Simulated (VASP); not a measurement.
# MoSe2 in VASP: single point with PBE+D3(BJ)

Aim: the single point of MoSe2 with PBE+D3(BJ).

Everything below comes from runs of VASP 6.6.1. Logs are shortened: lines on timing, memory, paths and dates and some standing lists are left out, and cuts for length are marked.

## (1) The cell of the first run

The cell holds a slab with vacuum, 27 atoms: a = 9.960 Å, b = 9.960 Å, c = 15.150 Å, α = 90.00°, β = 90.00°, γ = 120.00°.

## (2) Single point, PBE+D3(BJ)

INCAR reads:

```
PREC     = Accurate       # precision mode
ENCUT    = 400            # plane-wave cutoff, eV
EDIFF    = 1E-6           # SCF threshold, eV
ISMEAR   = -1             # smearing method
SIGMA    = 0.02           # smearing width, eV
LREAL    = False          # projectors in reciprocal space
LASPH    = True           # aspherical terms in the spheres
NELM     = 120            # most SCF steps
ALGO     = Normal         # electronic algorithm
ISIF     = 2              # what is computed and relaxed
LWAVE    = False          # write WAVECAR
LCHARG   = False          # write CHGCAR
GGA      = PE             # functional
IVDW     = 12             # dispersion correction
NBANDS   = 136            # bands
GGA_COMPAT= False        
NELMDL   = -8
```

KPOINTS reads:

```
Automatic mesh
0
Gamma
  1 1 1
```

POSCAR reads:

```
MoSe2
1.0
    9.9600000000      0.0000000000      0.0000000000
   -4.9800000000      8.6256130000      0.0000000000
    0.0000000000      0.0000000000     15.1500000000
Mo Se
9 18
Direct
   -0.0055885721     -0.0012173048      0.1689702970
   -0.0002446261      0.3335067316      0.1775049505
    0.0049930537      0.6617732560      0.1752673267
    0.3304600711     -0.0006260425      0.1729834983
    0.3245282833      0.3219481328      0.1781188119
    0.3356860420      0.6738419635      0.1641782178
    0.6830466592      0.0131816718      0.1562706271
    0.6597337184      0.3365557903      0.1840462046
    0.6607434112      0.6514667421      0.1567788779
    0.2211304294      0.1141484089      0.2778745875
    0.2224905107      0.1142179692      0.0626138614
    0.2265225112      0.4568602834      0.2832541254
    0.2128686967      0.4131068714      0.0596369637
    0.2215234167      0.7714002471      0.2887326733
    0.2145395313      0.7803039622      0.0582640264
    0.5642674858      0.1169887868      0.2815511551
    0.5475445031      0.1244665162      0.0624224422
    0.5564570989      0.4648017480      0.2811089109
    0.5527725706      0.4298824907      0.0611353135
    0.5539195464      0.7849876873      0.2684884488
    0.5567103685      0.7798866005      0.0424290429
    0.8970168250      0.1166641722      0.2804158416
    0.8887060990      0.1182756518      0.0548184818
    0.8954758134      0.4437829520      0.2903234323
    0.8932304814      0.4453364648      0.0674389439
    0.8813035288      0.7699162946      0.2751221122
    0.9015934668      0.7666005883      0.0584092409
```

Potentials or basis: VASP PAW PBE potentials, release 64 (Mo_sv, Se).

Run with:

```
$ cat potpaw_PBE.64/Mo_sv/POTCAR potpaw_PBE.64/Se/POTCAR > POTCAR
$ mpirun -np 1 vasp_gam > vasp.out
```

OUTCAR:

```text
PREC = Accurate
   ENCUT = 400
   EDIFF = 1E-6
   ISMEAR = -1
   LREAL = False
   LASPH = True
   NELM = 120
   ISIF = 2
   GGA = PE
   IVDW = 12
   NELMDL = -8
 IVDW          = 12

 ion  position               nearest neighbor table
   1  0.994  0.999  0.169-  22 2.51  11 2.54  26 2.55  10 2.56  23 2.60  27 2.62   7 3.18   5 3.26
                             2 3.31   4 3.34   9 3.40   3 3.41
   2  1.000  0.334  0.178-  22 2.44  25 2.52  24 2.52  12 2.53  13 2.58  23 2.63   7 3.19   3 3.24
                             5 3.29   1 3.31   6 3.37   8 3.40
   3  0.005  0.662  0.175-  25 2.48  26 2.51  27 2.52  15 2.54  14 2.54  24 2.56   6 3.24   2 3.24
                             4 3.30   8 3.35   9 3.39   1 3.41
   4  0.330  0.999  0.173-  10 2.50  17 2.52  11 2.55  15 2.57  16 2.60  14 2.64   5 3.24   6 3.27
                             3 3.30   8 3.32   1 3.34   7 3.45
   5  0.325  0.322  0.178-  10 2.34  11 2.50  13 2.51  18 2.55  12 2.57  19 2.65   4 3.24   1 3.26
                             8 3.27   2 3.29   9 3.33   6 3.46
   6  0.336  0.674  0.164-  20 2.46  15 2.54  12 2.60  14 2.63  21 2.65  13 2.75   3 3.24   4 3.27
                             9 3.36   2 3.37   7 3.42   5 3.46
   7  0.683  0.013  0.156-  23 2.35  17 2.56  20 2.61  22 2.64  21 2.65  16 2.70   1 3.18   2 3.19
                             8 3.37   6 3.42   4 3.45
   8  0.660  0.337  0.184-  16 2.41  18 2.48  19 2.54  24 2.60  17 2.60  25 2.68   9 3.16   5 3.27
                             4 3.32   3 3.35   7 3.37   2 3.40
   9  0.661  0.651  0.157-  19 2.40  18 2.48  27 2.56  26 2.62  21 2.65  20 2.68   8 3.16   5 3.33
                             6 3.36   3 3.39   1 3.40
  10  0.221  0.114  0.278-   5 2.34   4 2.50   1 2.56
  11  0.222  0.114  0.063-   5 2.50   1 2.54   4 2.55
  12  0.227  0.457  0.283-   2 2.53   5 2.57   6 2.60
  13  0.213  0.413  0.060-   5 2.51   2 2.58   6 2.75
  14  0.222  0.771  0.289-   3 2.54   6 2.63   4 2.64
  15  0.215  0.780  0.058-   3 2.54   6 2.54   4 2.57
[... 10 lines left out ...]
  26  0.881  0.770  0.275-   3 2.51   1 2.55   9 2.62
  27  0.902  0.767  0.058-   3 2.52   9 2.56   1 2.62

  LATTYP: Found a hexagonal cell.
 ALAT       =     9.9600000000
 C/A-ratio  =     1.5210843373

  Lattice vectors:

 A1 = (   9.9600000000,   0.0000000000,   0.0000000000)
 A2 = (  -4.9800000000,   8.6256130000,   0.0000000000)
 A3 = (   0.0000000000,   0.0000000000,  15.1500000000)

Analysis of symmetry for initial positions (statically):
=====================================================================
 Subroutine PRICEL returns:
 Original cell was already a primitive cell.

 Routine SETGRP: Setting up the symmetry group for a
 hexagonal supercell.

 Subroutine GETGRP returns: Found  1 space group operations
 (whereof  1 operations were pure point group operations)
 out of a pool of 24 trial point group operations.

The static configuration has the point symmetry C_1 .

Analysis of symmetry for dynamics (positions and initial velocities):
=====================================================================
 Subroutine PRICEL returns:
 Original cell was already a primitive cell.

 Routine SETGRP: Setting up the symmetry group for a
 hexagonal supercell.

 Subroutine GETGRP returns: Found  1 space group operations
 (whereof  1 operations were pure point group operations)
 out of a pool of 24 trial point group operations.

The dynamic configuration has the point symmetry C_1 .

 Subroutine INISYM returns: Found  1 space group operations
 (whereof  1 operations are pure point group operations),
 and found     1 'primitive' translations

----------------------------------------------------------------------------------------

                                     Primitive cell

  volume of cell :    1301.5532

  direct lattice vectors                    reciprocal lattice vectors
     9.960000000  0.000000000  0.000000000     0.100401606  0.057966895  0.000000000
    -4.980000000  8.625613000  0.000000000     0.000000000  0.115933789  0.000000000
     0.000000000  0.000000000 15.150000000     0.000000000  0.000000000  0.066006601

  length of vectors
     9.960000000  9.959999981 15.150000000     0.115933789  0.115933789  0.066006601

  position of ions in fractional coordinates (direct lattice)
     0.994411428  0.998782695  0.168970297
     0.999755374  0.333506732  0.177504951
     0.004993054  0.661773256  0.175267327
     0.330460071  0.999373957  0.172983498
     0.324528283  0.321948133  0.178118812
     0.335686042  0.673841964  0.164178218
[... 19 lines left out ...]
     0.881303529  0.769916295  0.275122112
     0.901593467  0.766600588  0.058409241

  ion indices of the primitive-cell ions
   primitive index   ion index
                 1           1
                 2           2
                 3           3
                 4           4
                 5           5
                 6           6
[... 19 lines left out ...]
                26          26
                27          27

----------------------------------------------------------------------------------------

 KPOINTS: Automatic mesh

Automatic generation of k-mesh.
 Grid dimensions read from file:
 generate k-points for:    1    1    1

 Generating k-lattice:

  Cartesian coordinates                     Fractional coordinates (reciprocal lattice)
     0.100401606  0.057966895  0.000000000     1.000000000 -0.000000000  0.000000000
     0.000000000  0.115933789  0.000000000     0.000000000  1.000000000  0.000000000
     0.000000000  0.000000000  0.066006601     0.000000000  0.000000000  1.000000000

  Length of vectors
     0.115933789  0.115933789  0.066006601

  Shift w.r.t. Gamma in fractional coordinates (k-lattice)
     0.000000000  0.000000000  0.000000000

 Subroutine IBZKPT returns following result:
 ===========================================

 Found      1 irreducible k-points:

 Following reciprocal coordinates:
            Coordinates               Weight
  0.000000  0.000000  0.000000      1.000000
   k-points           NKPTS =      1   k-points in BZ     NKDIM =      1   number of bands    NBANDS=    136
   number of dos      NEDOS =    301   number of ions     NIONS =     27
   total plane-waves  NPLWV = 490000
   dimension x,y,z NGX =    70 NGY =   70 NGZ =  100
   dimension x,y,z NGXF=   140 NGYF=  140 NGZF=  200
   ions per type =               9  18
   NGX,Y,Z   is equivalent  to a cutoff of  11.68, 11.68, 10.97 a.u.
   NGXF,Y,Z  is equivalent  to a cutoff of  23.37, 23.37, 21.95 a.u.
 SYSTEM =  unknown system
   PREC   = accura    normal or accurate (medium, high low for compatibility)
   ISTART =      0    job   : 0-new  1-cont  2-samecut
   ICHARG =      2    charge: 1-file 2-atom 10-const
   ISPIN  =      1    spin polarized calculation?
   LNONCOLLINEAR =      F non collinear calculations
   LSORBIT =      F    spin-orbit coupling
   LASPH  =      T    aspherical Exc in radial PAW
   ENCUT  =  400.0 eV  29.40 Ry    5.42 a.u.  16.24 16.24 24.71*2*pi/ulx,y,z
   NELM   =    120;   NELMIN=  2; NELMDL= -8     # of ELM steps
   EDIFF  = 0.1E-05   stopping-criterion for ELM
   LREAL  =      F    real-space projection
   EDIFFG = 0.1E-04   stopping-criterion for IOM
   NSW    =      0    number of steps for IOM
   IBRION =     -1    ionic relax: 0-MD 1-quasi-New 2-CG
   NFREE  =      0    steps in history (QN), initial steepest desc. (CG)
   ISIF   =      2    stress and relaxation
   ISYM   =      2    0-nonsym 1-usesym 2-fastsym
   POTIM  = 0.5000    time-step for ionic-motion
   TEBEG  =    0.0;   TEEND  =   0.0 temperature during run
   PSTRESS=    0.0 pullay stress
   NELECT =     234.0000    total number of electrons
   NUPDOWN=      -1.0000    fix difference up-down
   EMIN   =  10.00;   EMAX   =-10.00  energy-range for DOS
   EFERMI =   0.00;   METHOD = LEGACY
   ISMEAR =    -1;   SIGMA  =   0.02  broadening in eV -4-tet -1-fermi 0-gaus
   EFERMI_NEDOS =   21; number of points for ismear=-14 and -15
   IALGO  =     38    algorithm
   IMIX   =      4    mixing-type and parameters
     AMIX     =   0.40;   BMIX     =  1.00
     AMIX_MAG =   1.60;   BMIX_MAG =  1.00
  volume/ion in A,a.u.               =      48.21       325.31
  Fermi-wavevector in a.u.,A,eV,Ry     =   0.923973  1.746057 11.615659  0.853727
  Thomas-Fermi vector in A             =   2.049669
   LORBIT       =      0    0 simple, 1 ext, 2 COOP (PROOUT), +10 PAW based schemes
   GGA     = PE    functional components
   LHFCALC =     F    Hartree Fock is set to
   AEXX    =    0.0000 exact exchange contribution
   IVDW    =    12    specifies the selected vdW correction
   LEPSILON=     F    determine dielectric tensor
   LRPA    =     F    only Hartree local field effects (RPA)
 non-spin polarized calculation
  energy-cutoff  :      400.00
  volume of cell :     1301.55
 maximum number of plane-waves:     11851
 NGX is ok and might be reduce to    70
   NGX = 33   NGY = 33   NGZ = 49

 number of electron     234.0000000 magnetization

 Free energy of the ion-electron system (eV)
  ---------------------------------------------------
  ext. energy  EPLUGINS =         0.00000000
  ---------------------------------------------------
  free energy    TOTEN  =      -178.04285083 eV

  energy without entropy =     -178.04285083  energy(sigma->0) =     -178.04285083

 E-fermi :   0.2835     XC(G=0):  -5.2259

 val. band max:       -0.3142806233   @ k =   0.0000   0.0000   0.0000
 cond. band min:       0.9171600887   @ k =   0.0000   0.0000   0.0000
 fundamental gap:      1.2314407120
 Fermi energy:         0.2835345990

 k-point     1 :       0.0000    0.0000    0.0000
  band No.  band energies     occupation
      1     -61.2837      2.00000
      2     -61.2579      2.00000
      3     -61.2343      2.00000
      4     -61.2263      2.00000
      5     -61.2161      2.00000
      6     -61.2064      2.00000
[... 121 lines left out ...]
    128       1.5576      0.00000
    129       1.5808      0.00000
 [bands above 129 left out]

------------------------ aborting loop because EDIFF is reached ----------------------------------------

 Edisp (eV)   -9.18036

 E8    (eV) :    -4.2019

  FORCE on cell =-STRESS in cart. coord.  units (eV):
  Direction    XX          YY          ZZ          XY          YZ          ZX
  --------------------------------------------------------------------------------------
  -------------------------------------------------------------------------------------
  Total      -8.69926    -4.63239   -12.67003    -0.17907    -8.10447    -0.23616
  in kB     -10.70855    -5.70235   -15.59646    -0.22043    -9.97639    -0.29071
  external pressure =      -10.67 kB  Pullay stress =        0.00 kB

 VOLUME and BASIS-vectors are now :
 -----------------------------------------------------------------------------
  energy-cutoff  :      400.00
  volume of cell :     1301.55
      direct lattice vectors                 reciprocal lattice vectors
     9.960000000  0.000000000  0.000000000     0.100401606  0.057966895  0.000000000
    -4.980000000  8.625613000  0.000000000     0.000000000  0.115933789  0.000000000
     0.000000000  0.000000000 15.150000000     0.000000000  0.000000000  0.066006601

 POSITION                                       TOTAL-FORCE (eV/Angst)
 -----------------------------------------------------------------------------------
      4.93040      8.61511      2.55990         0.591964     -0.003146     -0.534916
      8.29670      2.87670      2.68920         0.568458     -0.202798     -1.569464
     -3.24590      5.70820      2.65530        -0.006650      0.458587      0.018155
     -1.68550      8.62021      2.62070         0.150537     -0.541819      0.141412
      1.62900      2.77700      2.69850         0.890286      2.680570     -1.895176
     -0.01230      5.81230      2.48730        -0.309730     -1.039203     -0.411443
[... 19 lines left out ...]
      4.94360      6.64100      4.16810        -0.368035      0.094035     -0.217798
      5.16220      6.61240      0.88490        -0.954635      0.334731      0.367267
 -----------------------------------------------------------------------------------
    total drift:                               -0.000034     -0.000207      0.000901

  FREE ENERGIE OF THE ION-ELECTRON SYSTEM (eV)
  ---------------------------------------------------
  free  energy   TOTEN  =      -187.2232144663 eV

  energy  without entropy=     -187.2232144663  energy(sigma->0) =     -187.22321447
```

It took 6.4 min on 1 thread of Intel Xeon 6975P-C (Granite Rapids), shared host; peak memory 0.92 GiB.

Results:

```
Free energy                : -187.2232 eV
Largest force              : 3.821 eV/Å
Dispersion energy per atom : -0.340 eV
```

Forces in eV/Å, atoms in the order of the input:
```
Mo   0.592 -0.003 -0.535
Mo   0.568 -0.203 -1.569
Mo  -0.007  0.459  0.018
Mo   0.151 -0.542  0.141
Mo   0.890  2.681 -1.895
Mo  -0.310 -1.039 -0.411
Mo  -2.395 -1.605  2.507
Mo   1.371  0.748 -2.342
Mo  -0.709  2.907  1.231
Se  -0.325 -1.807  1.507
Se  -0.037 -0.718  0.175
Se   0.228 -0.100 -0.572
Se  -0.580  1.883  0.784
Se   0.330  0.554 -1.306
Se   0.700  0.029  0.663
Se   0.033 -1.283 -0.067
Se   0.860 -0.177  0.388
Se  -0.097 -0.874  0.464
Se  -0.627 -0.569  0.039
Se   1.096  0.147 -0.690
Se   0.045 -0.082  1.548
Se  -0.611 -1.006 -0.059
Se   1.423  0.643 -0.198
Se  -0.660  0.076 -0.396
Se  -0.608 -0.546  0.426
Se  -0.368  0.094 -0.218
Se  -0.955  0.335  0.367
```

Caveat: the k points lie up to 0.73 Å⁻¹ apart.
